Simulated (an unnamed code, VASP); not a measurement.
Two plane-wave programs on Si5Mo

```xyz
6
Lattice="8.2034 0.0000 0.0000 -4.1017 7.1044 0.0000 0.0000 0.0000 2.3974" Properties=species:S:1:pos:R:3 pbc="T T T"
Si    4.1017    0.0000    0.0000
Si   -2.0509    3.5522    0.0000
Si    2.0509    3.5522    0.0000
Si    0.0000    4.7362    0.0000
Si    4.1017    2.3681    0.0000
Mo    0.0000    0.0000    1.1987
```

Alike in both runs: functional PBE; k mesh 3 × 3 × 8; occupations gaussian, width 0.1 eV; no spin polarisation.

The unnamed code relaxed the structure, and its values are those at the end. VASP's run is a single point on that final structure, the one shown.

|  | VASP | unnamed code |
| --- | --- | --- |
| version | VASP 6.6.1 | unnamed code |
| potentials or method | VASP PAW PBE potentials, release 64 (Si, Mo_sv) | scalar-relativistic, plane waves, PAW |
| plane-wave cutoff (eV) | 520 | 420 |
| valence electrons in the cell | 34 | 34 |

|  | VASP | unnamed code | unnamed code less VASP |
| --- | --- | --- | --- |
| gap on the k mesh at the Fermi level (eV) | none | none | - |
| pressure (GPa) | 0.2 | 0.2 | 0.00 |

A gap of «none» marks a metal or a gap that the smearing closes.

How long it took:

- unnamed code: 17 s of wall time on 1 thread of an Intel Xeon at 2.7 GHz, started by `dft run input.yaml --threads 1 --pin off --max-ram 2560MiB --backend cpu --events-out ev --progress --plain --runs-dir out`.

Each run was timed once on a shared host, so it is rough. The unnamed code's time covers its whole relaxation, of 4 steps. The unnamed code was a development build. These times show the scale of the cost.
